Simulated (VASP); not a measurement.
Al2SiF2, 10 atoms in the cell. The typed cell holds 10 atoms: a = 5.284 Å, b = 5.284 Å, c = 6.057 Å, α = 90.00°, β = 90.00°, γ = 90.00°. The cell was generated, and may not be a known phase.

```yaml
Program: VASP 6.6.1
Task: single point
Functional: PBE
Potentials_or_basis: VASP PAW PBE potentials, release 64 (Al, Si, F)
Cutoff: 600 eV
k_mesh: 2 × 2 × 3
Occupations: gaussian, width 0.15 eV
Spin: no spin polarisation
Dipole_correction: no
Further_INCAR_settings: ALGO = Normal; EDIFF = 1e-06; NBANDS = 35
```

Potentials or basis: VASP PAW PBE potentials, release 64 (Al, Si, F).

The run is started by

```sh
$ cat potpaw_PBE.64/Al/POTCAR potpaw_PBE.64/Si/POTCAR potpaw_PBE.64/F/POTCAR > POTCAR
$ mpirun -np 1 vasp_std > vasp.out
```

Hardware: 1 thread of Intel Xeon 8481C, with other jobs on the host.

Problem. How long does it take, and how much memory?

Solution. It took 33 s on 1 thread of Intel Xeon 8481C (shared host), peak memory 0.28 GiB. Counts: scf iterations 13, k points 6.
